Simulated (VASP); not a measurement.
# MnRuN2 (P6_3/mmc) in VASP: single point with PBE

Aim: the single point of MnRuN2 with PBE.

Program: VASP 6.6.1. These are calculated values, not measurements. Logs are shortened: lines on timing, memory, paths and dates and some standing lists are left out, and cuts for length are marked.

## (1) The cell of the first run

It takes space group P6_3/mmc (No. 194, hexagonal). The conventional cell has a = 2.966 Å, b = 2.966 Å, c = 9.978 Å, α = 90.00°, β = 90.00°, γ = 120.00°. Mn (site symmetry -3m) has 6 N at 2.07 Å within 2.7 Å. Ru (site symmetry -6m2) has 6 N at 2.17 Å and 6 Ru at 2.97 Å and 6 Mn at 3.03 Å within 3.1 Å. Within 2.7 Å of N (site symmetry 3m) lie 3 Mn at 2.07 Å and 3 Ru at 2.17 Å and 1 N at 2.66 Å.

## (2) Single point, PBE, collinear spin, ferromagnetic start

The input, INCAR:

```
PREC     = Accurate       # precision mode
ENCUT    = 600            # plane-wave cutoff, eV
EDIFF    = 1E-6           # SCF threshold, eV
ISMEAR   = 0              # smearing method
SIGMA    = 0.15           # smearing width, eV
LREAL    = F              # projectors in reciprocal space
LASPH    = T              # aspherical terms in the spheres
NELM     = 200            # most SCF steps
ALGO     = Normal         # electronic algorithm
ISIF     = 2              # what is computed and relaxed
LWAVE    = F              # write WAVECAR
LCHARG   = F              # write CHGCAR
ISPIN    = 2              # spin polarisation
MAGMOM   = 4 4 1 1 0 0 0 0 # initial moments
LORBIT   = 11             # projections on sites
LMAXMIX  = 4              # l up to which the mixer works
GGA      = PE             # functional
NBANDS   = 51             # bands
GGA_COMPAT= F
```

The input, KPOINTS:

```
Automatic mesh
0
Gamma
  4 4 1
```

The input, POSCAR:

```
MnRuN2
1.0
    2.9660598166      0.0000000000      0.0000000000
   -1.4830299083      2.5686831503      0.0000000000
    0.0000000000      0.0000000000      9.9778233941
Mn Ru N
2 2 4
Direct
    0.0000000000      0.0000000000      0.5000000000
    0.0000000000      0.0000000000      0.0000000000
    0.6666666667      0.3333333333      0.2500000000
    0.3333333333      0.6666666667      0.7500000000
    0.3333333333      0.6666666667      0.1169348888
    0.3333333333      0.6666666667      0.3830651112
    0.6666666667      0.3333333333      0.6169348888
    0.6666666667      0.3333333333      0.8830651112
```

Potentials or basis: VASP PAW PBE potentials, release 64 (Mn_pv, Ru_pv, N).

The run is started by

```console
cat potpaw_PBE.64/Mn_pv/POTCAR potpaw_PBE.64/Ru_pv/POTCAR potpaw_PBE.64/N/POTCAR > POTCAR
mpirun -np 1 vasp_std > vasp.out
```

OUTCAR:

```text
PREC = Accurate
   ENCUT = 600
   EDIFF = 1E-6
   ISMEAR = 0
   LREAL = F
   LASPH = T
   NELM = 200
   ISIF = 2
   ISPIN = 2
   LORBIT = 11
   GGA = PE

 ion  position               nearest neighbor table
   1  0.000  0.000  0.500-   6 2.07   7 2.07   6 2.07   7 2.07   7 2.07   6 2.07   3 3.03   4 3.03
                             4 3.03   3 3.03   4 3.03   3 3.03
   2  0.000  0.000  0.000-   5 2.07   8 2.07   5 2.07   8 2.07   8 2.07   5 2.07   3 3.03   4 3.03
                             4 3.03   3 3.03   4 3.03   3 3.03
   3  0.667  0.333  0.250-   5 2.17   6 2.17   5 2.17   6 2.17   5 2.17   6 2.17   1 3.03   2 3.03
                             1 3.03   2 3.03   1 3.03   2 3.03
   4  0.333  0.667  0.750-   7 2.17   8 2.17   7 2.17   8 2.17   7 2.17   8 2.17   1 3.03   2 3.03
                             1 3.03   2 3.03   1 3.03   2 3.03
   5  0.333  0.667  0.117-   2 2.07   2 2.07   2 2.07   3 2.17   3 2.17   3 2.17
   6  0.333  0.667  0.383-   1 2.07   1 2.07   1 2.07   3 2.17   3 2.17   3 2.17
   7  0.667  0.333  0.617-   1 2.07   1 2.07   1 2.07   4 2.17   4 2.17   4 2.17
   8  0.667  0.333  0.883-   2 2.07   2 2.07   2 2.07   4 2.17   4 2.17   4 2.17

  LATTYP: Found a hexagonal cell.
 ALAT       =     2.9660598166
 C/A-ratio  =     3.3639993834

  Lattice vectors:

 A1 = (   2.9660598166,   0.0000000000,   0.0000000000)
 A2 = (  -1.4830299083,   2.5686831503,   0.0000000000)
 A3 = (   0.0000000000,   0.0000000000,   9.9778233941)

Analysis of symmetry for initial positions (statically):
=====================================================================
 Subroutine PRICEL returns:
 Original cell was already a primitive cell.

 Routine SETGRP: Setting up the symmetry group for a
 hexagonal supercell.

 Subroutine GETGRP returns: Found 24 space group operations
 (whereof 12 operations were pure point group operations)
 out of a pool of 24 trial point group operations.

The static configuration has the point symmetry D_3d.
 The point group associated with its full space group is D_6h.

Analysis of symmetry for dynamics (positions and initial velocities):
=====================================================================
 Subroutine PRICEL returns:
 Original cell was already a primitive cell.

 Routine SETGRP: Setting up the symmetry group for a
 hexagonal supercell.

 Subroutine GETGRP returns: Found 24 space group operations
 (whereof 12 operations were pure point group operations)
 out of a pool of 24 trial point group operations.

The dynamic configuration has the point symmetry D_3d.
 The point group associated with its full space group is D_6h.

Analysis of structural, dynamic, and magnetic symmetry:
=====================================================================
 Subroutine PRICEL returns:
 Original cell was already a primitive cell.

 Routine SETGRP: Setting up the symmetry group for a
 hexagonal supercell.

 Subroutine GETGRP returns: Found 24 space group operations
 (whereof 12 operations were pure point group operations)
 out of a pool of 24 trial point group operations.

The overall configuration has the point symmetry D_3d.
 The point group associated with its full space group is D_6h.

 Subroutine INISYM returns: Found 24 space group operations
 (whereof 12 operations are pure point group operations),
 and found     1 'primitive' translations

----------------------------------------------------------------------------------------

                                     Primitive cell

  volume of cell :      76.0197

  direct lattice vectors                    reciprocal lattice vectors
     2.966059817  0.000000000  0.000000000     0.337147617  0.194652268  0.000000000
    -1.483029908  2.568683150  0.000000000     0.000000000  0.389304535  0.000000000
     0.000000000  0.000000000  9.977823394     0.000000000  0.000000000  0.100222259

  length of vectors
     2.966059817  2.966059817  9.977823394     0.389304535  0.389304535  0.100222259

  position of ions in fractional coordinates (direct lattice)
     0.000000000  0.000000000  0.500000000
     0.000000000  0.000000000  0.000000000
     0.666666667  0.333333333  0.250000000
     0.333333333  0.666666667  0.750000000
     0.333333333  0.666666667  0.116934889
     0.333333333  0.666666667  0.383065111
[... 52 lines left out ...]
   NGX,Y,Z   is equivalent  to a cutoff of  13.45, 13.45, 13.33 a.u.
   NGXF,Y,Z  is equivalent  to a cutoff of  26.90, 26.90, 26.66 a.u.
 SYSTEM =  unknown system
   PREC   = accura    normal or accurate (medium, high low for compatibility)
   ISTART =      0    job   : 0-new  1-cont  2-samecut
   ICHARG =      2    charge: 1-file 2-atom 10-const
   ISPIN  =      2    spin polarized calculation?
   LNONCOLLINEAR =      F non collinear calculations
   LSORBIT =      F    spin-orbit coupling
   LASPH  =      T    aspherical Exc in radial PAW
   ENCUT  =  600.0 eV  44.10 Ry    6.64 a.u.   5.92  5.92 19.93*2*pi/ulx,y,z
   NELM   =    200;   NELMIN=  2; NELMDL= -5     # of ELM steps
   EDIFF  = 0.1E-05   stopping-criterion for ELM
   LREAL  =      F    real-space projection
   EDIFFG = 0.1E-04   stopping-criterion for IOM
   NSW    =      0    number of steps for IOM
   IBRION =     -1    ionic relax: 0-MD 1-quasi-New 2-CG
   NFREE  =      0    steps in history (QN), initial steepest desc. (CG)
   ISIF   =      2    stress and relaxation
   ISYM   =      2    0-nonsym 1-usesym 2-fastsym
   POTIM  = 0.5000    time-step for ionic-motion
   TEBEG  =    0.0;   TEEND  =   0.0 temperature during run
   PSTRESS=    0.0 pullay stress
   NELECT =      74.0000    total number of electrons
   NUPDOWN=      -1.0000    fix difference up-down
   EMIN   =  10.00;   EMAX   =-10.00  energy-range for DOS
   EFERMI =   0.00;   METHOD = LEGACY
   ISMEAR =     0;   SIGMA  =   0.15  broadening in eV -4-tet -1-fermi 0-gaus
   EFERMI_NEDOS =   21; number of points for ismear=-14 and -15
   IALGO  =     38    algorithm
   IMIX   =      4    mixing-type and parameters
     AMIX     =   0.40;   BMIX     =  1.00
     AMIX_MAG =   1.60;   BMIX_MAG =  1.00
  volume/ion in A,a.u.               =       9.50        64.13
  Fermi-wavevector in a.u.,A,eV,Ry     =   1.622470  3.066024 35.816094  2.632409
  Thomas-Fermi vector in A             =   2.716078
   LORBIT       =     11    0 simple, 1 ext, 2 COOP (PROOUT), +10 PAW based schemes
   GGA     = PE    functional components
   LHFCALC =     F    Hartree Fock is set to
   AEXX    =    0.0000 exact exchange contribution
   IVDW    =     0    specifies the selected vdW correction
   LEPSILON=     F    determine dielectric tensor
   LRPA    =     F    only Hartree local field effects (RPA)
 spin polarized calculation
 Gauss-broadening in eV      SIGMA  =   0.15
  energy-cutoff  :      600.00
  volume of cell :       76.02
 maximum number of plane-waves:      2550
 NGX is ok and might be reduce to    24
   NGX = 11   NGY = 11   NGZ = 39

 number of electron      74.0000000 magnetization      10.0000000

 number of electron      73.9999989 magnetization       4.8448080

 Free energy of the ion-electron system (eV)
  ---------------------------------------------------
  ext. energy  EPLUGINS =         0.00000000
  ---------------------------------------------------
  free energy    TOTEN  =       -66.61789446 eV

  energy without entropy =      -66.56171967  energy(sigma->0) =      -66.58980707

 E-fermi :  11.1538     XC(G=0): -13.4808

 val. band max:       11.1200513326   @ k =   0.2500   0.2500   0.0000
 cond. band min:      11.1576521872   @ k =   0.5000   0.0000   0.0000
 fundamental gap:      0.0376008546
 Fermi energy:        11.1538197235

 spin component 1

 k-point     1 :       0.0000    0.0000    0.0000
  band No.  band energies     occupation
      1     -39.1919      1.00000
      2     -39.1908      1.00000
      3     -39.0713      1.00000
      4     -39.0713      1.00000
      5     -39.0713      1.00000
      6     -39.0712      1.00000
[... 197 lines left out ...]
     48      14.1897      0.00000
     49      19.2625      0.00000
 Fermi energy:        11.1538197235

 spin component 2

 k-point     1 :       0.0000    0.0000    0.0000
  band No.  band energies     occupation
      1     -36.0424      1.00000
      2     -36.0393      1.00000
      3     -35.9565      1.00000
      4     -35.9565      1.00000
      5     -35.9565      1.00000
      6     -35.9565      1.00000
[... 197 lines left out ...]
     48      14.9756      0.00000
     49      19.2534      0.00000
 [bands above 49 left out]

------------------------ aborting loop because EDIFF is reached ----------------------------------------

  FORCE on cell =-STRESS in cart. coord.  units (eV):
  Direction    XX          YY          ZZ          XY          YZ          ZX
  --------------------------------------------------------------------------------------
  -------------------------------------------------------------------------------------
  Total       -0.0896362     -0.0896362     -0.1110464      0.0000000      0.0000000     -0.0000000
  in kB       -1.8891553     -1.8891553     -2.3403931      0.0000000      0.0000000     -0.0000000
  external PRESSURE =      -2.0395679 kB  Pullay stress =       0.0000000 kB

 VOLUME and BASIS-vectors are now :
 -----------------------------------------------------------------------------
  energy-cutoff  :      600.00
  volume of cell :       76.02
      direct lattice vectors                 reciprocal lattice vectors
     2.966059817  0.000000000  0.000000000     0.337147617  0.194652268  0.000000000
    -1.483029908  2.568683150  0.000000000     0.000000000  0.389304535  0.000000000
     0.000000000  0.000000000  9.977823394     0.000000000  0.000000000  0.100222259

 POSITION                                       TOTAL-FORCE (eV/Angst)
 -----------------------------------------------------------------------------------
      0.00000      0.00000      4.98891        -0.000000      0.000000      0.000000
      0.00000      0.00000      0.00000        -0.000000      0.000000      0.000000
      1.48303      0.85623      2.49446         0.000000     -0.000000      0.000000
     -0.00000      1.71246      7.48337        -0.000000      0.000000      0.000000
     -0.00000      1.71246      1.16676        -0.000000      0.000000      0.058304
     -0.00000      1.71246      3.82216         0.000000      0.000000     -0.058304
      1.48303      0.85623      6.15567        -0.000000     -0.000000      0.058304
      1.48303      0.85623      8.81107         0.000000     -0.000000     -0.058304
 -----------------------------------------------------------------------------------
    total drift:                                0.000000      0.000000      0.000000

  FREE ENERGIE OF THE ION-ELECTRON SYSTEM (eV)
  ---------------------------------------------------
  free  energy   TOTEN  =       -66.6178944593 eV

  energy  without entropy=      -66.5617196749  energy(sigma->0) =      -66.58980707

 total charge

# of ion       s       p       d       tot
------------------------------------------
    1        0.281   6.306   5.110  11.697
    2        0.281   6.306   5.110  11.697
    3        0.281   6.262   5.981  12.525
    4        0.281   6.262   5.981  12.525
    5        1.255   2.384   0.000   3.639
    6        1.255   2.384   0.000   3.639
    7        1.255   2.384   0.000   3.639
    8        1.255   2.384   0.000   3.639
--------------------------------------------------
tot          6.145  34.673  22.183  63.001

 magnetization (x)

# of ion       s       p       d       tot
------------------------------------------
    1        0.017   0.019   2.849   2.885
    2        0.017   0.019   2.849   2.885
    3        0.005  -0.009  -0.430  -0.433
    4        0.005  -0.009  -0.430  -0.433
    5        0.006  -0.036   0.000  -0.029
    6        0.006  -0.036   0.000  -0.029
    7        0.006  -0.036   0.000  -0.029
    8        0.006  -0.036   0.000  -0.029
--------------------------------------------------
tot          0.070  -0.122   4.838   4.786
```

Wall time 91 s (1 thread of Intel Xeon 8481C, shared host); peak memory 0.25 GiB.

What came out:

| Quantity | Value |
| --- | --- |
| Free energy | -66.6179 eV |
| Pressure | -0.2 GPa |
| Largest force | 0.058 eV/Å |
| Net moment | 4.84 μB per cell |
| Site moments | Mn +2.88; Ru -0.43; N -0.03 μB |
| Valence electrons inside the program's atomic spheres | Mn 11.70; Ru 12.53; N 3.64 |

Forces in eV/Å, atoms in the order of the input:
```
Mn   0.000  0.000  0.000
Mn   0.000  0.000  0.000
Ru   0.000  0.000  0.000
Ru   0.000  0.000  0.000
N    0.000  0.000  0.058
N    0.000  0.000 -0.058
N    0.000  0.000  0.058
N    0.000  0.000 -0.058
```

Caveat: the k points lie up to 0.63 Å⁻¹ apart; the run started ferromagnetic, and an antiferromagnetic order may lie lower in energy. With open d or f shells a metallic result of PBE can be an artefact of self-interaction; +U or a hybrid may open a gap.
